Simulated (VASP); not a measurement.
# Ru in VASP: relaxation of the atoms with PBE

Aim: the relaxation of the atoms of Ru with PBE.

All numbers are computed with VASP 6.6.1; they aren't measurements. Logs are shortened: lines on timing, memory, paths and dates and some standing lists are left out, and cuts for length are marked.

### Step 1. The cell of the first run

The cell holds a slab with vacuum, 6 atoms: a = 2.721 Å, b = 4.296 Å, c = 18.499 Å, α = 90.00°, β = 90.00°, γ = 90.00°.

### Step 2. Relaxation of the atoms, PBE

Contents of INCAR:

```
SYSTEM = Ru
PREC = Accurate ; ENCUT = 520
EDIFF = 1E-6 ; ISMEAR = -1
SIGMA = 0.1 ; LREAL = .False.
LASPH = .True. ; NELM = 80
ALGO = Normal ; ISIF = 2
LWAVE = .False. ; LCHARG = .False.
LDIPOL = .True. ; IDIPOL = 3
DIPOL = 0.5 0.5 0.500 ; GGA = PE
IBRION = 2 ; NSW = 60
EDIFFG = -0.01 ; KPAR = 4
```

Contents of KPOINTS:

```
Automatic mesh
0
Gamma
  12 8 1
  0 0 0
```

Contents of POSCAR:

```
Ru
1.0
    2.7211623494      0.0000000000      0.0000000000
    0.0000000000      4.2959980370      0.0000000000
    0.0000000000      0.0000000000     18.4987000000
Ru
6
Direct
    0.7500000000      0.7500000000      0.3513754113
    0.2500000000      0.2500000000      0.3938395798
    0.2500000000      0.7500000000      0.4787679158
    0.7500000000      0.2500000000      0.5212320842
    0.7500000000      0.7500000000      0.6061604202
    0.2500000000      0.2500000000      0.6486245887
```

Potentials or basis: VASP PAW PBE potentials, release 64 (Ru_pv).

Started as:

```bash
cat potpaw_PBE.64/Ru_pv/POTCAR > POTCAR
mpirun -np 4 vasp_std > vasp.out
```

OUTCAR:

```text
SYSTEM = Ru
   PREC = Accurate
   ENCUT = 520
   EDIFF = 1E-6
   ISMEAR = -1
   LREAL = .False.
   LASPH = .True.
   NELM = 80
   ISIF = 2
   GGA = PE
   IBRION = 2
   NSW = 60
   EDIFFG = -0.01

 ion  position               nearest neighbor table
   1  0.750  0.750  0.351-   2 2.66   2 2.66   2 2.66   2 2.66   3 2.72   3 2.72
   2  0.250  0.250  0.394-   3 2.66   3 2.66   1 2.66   1 2.66   1 2.66   1 2.66   4 2.72   4 2.72

   3  0.250  0.750  0.479-   2 2.66   2 2.66   4 2.66   4 2.66   4 2.66   4 2.66   5 2.72   5 2.72
                             1 2.72   1 2.72
   4  0.750  0.250  0.521-   5 2.66   5 2.66   3 2.66   3 2.66   3 2.66   3 2.66   2 2.72   2 2.72
                             6 2.72   6 2.72
   5  0.750  0.750  0.606-   4 2.66   4 2.66   6 2.66   6 2.66   6 2.66   6 2.66   3 2.72   3 2.72

   6  0.250  0.250  0.649-   5 2.66   5 2.66   5 2.66   5 2.66   4 2.72   4 2.72

  LATTYP: Found a simple orthorhombic cell.
 ALAT       =     2.7211623494
 B/A-ratio  =     1.5787363947
 C/A-ratio  =     6.7980875908

  Lattice vectors:

 A1 = (   2.7211623494,   0.0000000000,   0.0000000000)
 A2 = (   0.0000000000,   4.2959980370,   0.0000000000)
 A3 = (   0.0000000000,   0.0000000000,  18.4987000000)

Analysis of symmetry for initial positions (statically):
=====================================================================
 Subroutine PRICEL returns:
 Original cell was already a primitive cell.

 Routine SETGRP: Setting up the symmetry group for a
 simple orthorhombic supercell.

 Subroutine GETGRP returns: Found  8 space group operations
 (whereof  2 operations were pure point group operations)
 out of a pool of  8 trial point group operations.

The static configuration has the point symmetry S_2 .
 The point group associated with its full space group is D_2h.

Analysis of symmetry for dynamics (positions and initial velocities):
=====================================================================
 Subroutine PRICEL returns:
 Original cell was already a primitive cell.

 Routine SETGRP: Setting up the symmetry group for a
[... 143 lines left out ...]
   IVDW    =     0    specifies the selected vdW correction
   LEPSILON=     F    determine dielectric tensor
   LRPA    =     F    only Hartree local field effects (RPA)
 conjugate gradient relaxation of ions
 non-spin polarized calculation
  energy-cutoff  :      520.00
  volume of cell :      216.25
 maximum number of plane-waves:      5892
   NGX = 11   NGY = 15   NGZ = 69

--------------------------------------- Ionic step        1  -------------------------------------------

 number of electron      84.0000035 magnetization

 Free energy of the ion-electron system (eV)
  ---------------------------------------------------
  ext. energy  EPLUGINS =         0.00000000
  ---------------------------------------------------
  free energy    TOTEN  =       -51.12851122 eV

  energy without entropy =      -50.83587124  energy(sigma->0) =      -50.98219123

------------------------ aborting loop because EDIFF is reached ----------------------------------------

  FORCE on cell =-STRESS in cart. coord.  units (eV):
  Direction    XX          YY          ZZ          XY          YZ          ZX
  --------------------------------------------------------------------------------------
  -------------------------------------------------------------------------------------
  Total       -6.4870731     -5.9591250     -4.7733028      0.0000000      0.0000000      0.0000000
  in kB      -48.0617565    -44.1502676    -35.3646882      0.0000000      0.0000000      0.0000000
  external PRESSURE =     -42.5255708 kB  Pullay stress =       0.0000000 kB
[... 227 lines left out ...]
--------------------------------------- Ionic step        7  -------------------------------------------

 number of electron      84.0000037 magnetization

 dipolmoment           0.000000      0.000000     -0.000000 electrons x Angstroem

------------------------ aborting loop because EDIFF is reached ----------------------------------------

  FORCE on cell =-STRESS in cart. coord.  units (eV):
  Direction    XX          YY          ZZ          XY          YZ          ZX
  --------------------------------------------------------------------------------------
  -------------------------------------------------------------------------------------
  Total       -4.0030579     -2.1432192     -0.1475383     -0.0000000      0.0000000      0.0000000
  in kB      -29.6580583    -15.8787909     -1.0930889     -0.0000000      0.0000000      0.0000000
  external PRESSURE =     -15.5433127 kB  Pullay stress =       0.0000000 kB
[... 27 lines left out ...]
--------------------------------------- Ionic step        8  -------------------------------------------

 number of electron      84.0000037 magnetization

 dipolmoment           0.000000      0.000000      0.000000 electrons x Angstroem

 Free energy of the ion-electron system (eV)
  ---------------------------------------------------
  ext. energy  EPLUGINS =         0.00000000
  ---------------------------------------------------
  free energy    TOTEN  =       -51.26886697 eV

  energy without entropy =      -50.99642376  energy(sigma->0) =      -51.13264536

 E-fermi :   1.8926     XC(G=0):  -6.3879

 val. band max:        1.8876066545   @ k =   0.0000   0.1250   0.0000
 cond. band min:       1.8964884227   @ k =   0.0000   0.2500   0.0000
 fundamental gap:      0.0088817682
 Fermi energy:         1.8925617464

 k-point     1 :       0.0000    0.0000    0.0000
  band No.  band energies     occupation
      1     -41.7279      2.00000
      2     -41.4795      2.00000
      3     -41.3622      2.00000
      4     -41.3538      2.00000
      5     -41.2450      2.00000
      6     -41.1536      2.00000
[... 1261 lines left out ...]
     49       3.1222      0.00001
     50       3.3632      0.00000

 [... further k-points ...]

------------------------ aborting loop because EDIFF is reached ----------------------------------------

 vacuum level on the upper side and lower side of the slab       (xc-potential included)        -0.016        -0.016

  FORCE on cell =-STRESS in cart. coord.  units (eV):
  Direction    XX          YY          ZZ          XY          YZ          ZX
  --------------------------------------------------------------------------------------
  -------------------------------------------------------------------------------------
  Total       -3.9751620     -2.1188689     -0.0617814     -0.0000000      0.0000000      0.0000000
  in kB      -29.4513818    -15.6983835     -0.4577293     -0.0000000      0.0000000      0.0000000
  external PRESSURE =     -15.2024982 kB  Pullay stress =       0.0000000 kB
[... 21 lines left out ...]
  FREE ENERGIE OF THE ION-ELECTRON SYSTEM (eV)
  ---------------------------------------------------
  free  energy   TOTEN  =       -51.2688669710 eV

  energy  without entropy=      -50.9964237582  energy(sigma->0) =      -51.13264536

 reached required accuracy - stopping structural energy minimisation

 vacuum level on the upper side and lower side of the slab         6.696         6.696
```

Wall time 6.4 min (4 MPI ranks of Intel Xeon Platinum 8488C (Sapphire Rapids), shared host); peak memory 0.44 GiB.

What came out:

```yaml
Free_energy: -51.2689 eV
Energy_gained_by_relaxing: 23.4 meV/atom
Ionic_steps: 8
Largest_force_after_relaxing: 0.005 eV/Å
Band_gap_on_the_k_mesh: zero (bands 42 and 43 overlap by 1.26 eV)
```

Forces on the atoms (eV/Å):
```
Ru   0.000  0.000 -0.003
Ru   0.000  0.000  0.003
Ru   0.000  0.000 -0.005
Ru   0.000  0.000  0.005
Ru   0.000  0.000 -0.003
Ru   0.000  0.000  0.003
```

Step by step:
```tsv
step	energy change (eV)	largest force (eV/Å)	pressure (GPa)
1	0.0000	1.0038	-4.25
2	-0.0832	0.6458	-3.38
3	-0.1293	0.3291	-2.01
4	-0.1394	0.0786	-1.74
5	-0.1399	0.0591	-1.66
6	-0.1399	0.0562	-1.66
7	-0.1403	0.0166	-1.55
8	-0.1404	0.0046	-1.52
```

Final structure:
```
Ru
1.0
     2.72116    0.00000    0.00000
     0.00000    4.29600    0.00000
     0.00000    0.00000   18.49870
Ru
6
Direct
  0.75000 0.75000 0.35850
  0.25000 0.25000 0.39340
  0.25000 0.75000 0.48005
  0.75000 0.25000 0.51995
  0.75000 0.75000 0.60660
  0.25000 0.25000 0.64150
```
